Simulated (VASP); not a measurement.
Write the native input for VASP 6.6.1 that does the following.

* Task: single point
* Functional: PBE
* Potentials or basis: VASP PAW PBE potentials, release 64 (Mn_pv, O)
* Cutoff: 600 eV
* k mesh: 8 × 4 × 8
* Occupations: gaussian, width 0.05 eV
* Spin: collinear spin, ferromagnetic start
* Starting moments: [2.93, 2.93, 0.0, 0.0] μB
* Hubbard terms: Mn d U = 3.9 eV
* Dipole correction: no
* Further INCAR settings: ALGO = Normal; EDIFF = 1e-06; NBANDS = 31

The structure of MnO lies in POSCAR:

```
MnO
1.0
    0.0000000000      2.2172500000      2.2172500000
    4.4345000000      0.0000000000      4.4345000000
    2.2172500000      2.2172500000      0.0000000000
Mn O
2 2
Direct
    0.0000000000      0.0000000000      0.0000000000
    0.0000000000      0.5000000000      0.0000000000
    0.5000000000      0.2500000000      0.5000000000
    0.5000000000      0.7500000000      0.5000000000
```

One way to write it, as run:

INCAR

```
SYSTEM = MnO
ALGO = Normal
EDIFF = 1E-6
ENCUT = 600
GGA = PE
GGA_COMPAT = .False.
ISIF = 2
ISMEAR = 0
ISPIN = 2
LASPH = .True.
LCHARG = .False.
LDAU = .True.
LDAUJ = 0 0
LDAUL = 2 -1
LDAUPRINT = 1
LDAUTYPE = 2
LDAUU = 3.9 0
LMAXMIX = 4
LORBIT = 11
LREAL = .False.
LWAVE = .False.
MAGMOM = 2.93 2.93 0 0
NBANDS = 31
NELM = 200
PREC = Accurate
SIGMA = 0.05
```

KPOINTS

```
k-points
0
Gamma
  8 4 8
  0 0 0
```

Potentials or basis: VASP PAW PBE potentials, release 64 (Mn_pv, O).

Launch:

```console
$ cat potpaw_PBE.64/Mn_pv/POTCAR potpaw_PBE.64/O/POTCAR > POTCAR
$ mpirun -np 1 vasp_std > vasp.out
```

It gave:

- Pressure: 8.8 GPa
- Band gap on the k mesh: 0.23 eV
- Net moment: 10.00 μB per cell
- Site moments: Mn +4.62; O +0.16 μB
- Valence electrons inside the program's atomic spheres: Mn 11.36; O 5.01

Caveat: the cell stands under pressure; the run started ferromagnetic, and an antiferromagnetic order may lie lower in energy.

It took 2.2 min on 1 thread of Intel Xeon 8481C, with other jobs on the host, peak memory 0.27 GiB.
